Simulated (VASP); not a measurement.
Input of a VASP 6.6.1 run:

Contents of INCAR:

```
SYSTEM = BiRu
  PREC = Accurate
  ENCUT = 500
  EDIFF = 1E-6
  ISMEAR = 1
  SIGMA = 0.1
  LREAL = .False.
  LASPH = .True.
  NELM = 200
  ALGO = Normal
  ISIF = 2
  LWAVE = .False.
  LCHARG = .False.
  ISPIN = 2
  MAGMOM = 1 1
  LORBIT = 11
  LMAXMIX = 4
  NBANDS = 26
  GGA_COMPAT = .False.
```

KPOINTS

```
regular mesh
0
Gamma
  13 13 13
  0 0 0
```

Contents of POSCAR:

```
BiRu
1.0
    0.0000000000      2.4084766004      2.4084766004
    2.4084766004      0.0000000000      2.4084766004
    2.4084766004      2.4084766004      0.0000000000
Ru Bi
1 1
Direct
    0.0000000000      0.0000000000      0.0000000000
    0.5000000000      0.5000000000      0.5000000000
```

Potentials or basis: VASP PAW LDA potentials, release 64 (Ru_pv, Bi_d).

Launch:

```sh
$ cat potpaw_LDA.64/Ru_pv/POTCAR potpaw_LDA.64/Bi_d/POTCAR > POTCAR
$ mpirun -np 1 vasp_std > vasp.out
```

Estimate the pressure.

123.4 GPa.

What does it give for the net moment?

0.00 μB per cell.

Caveat: the cell stands under pressure.

Time and hardware: the LDA single point behind this (2 atoms in its input) took 2.2 min (wall time) on one MPI rank of Intel Xeon 8481C. The host was shared with other jobs.
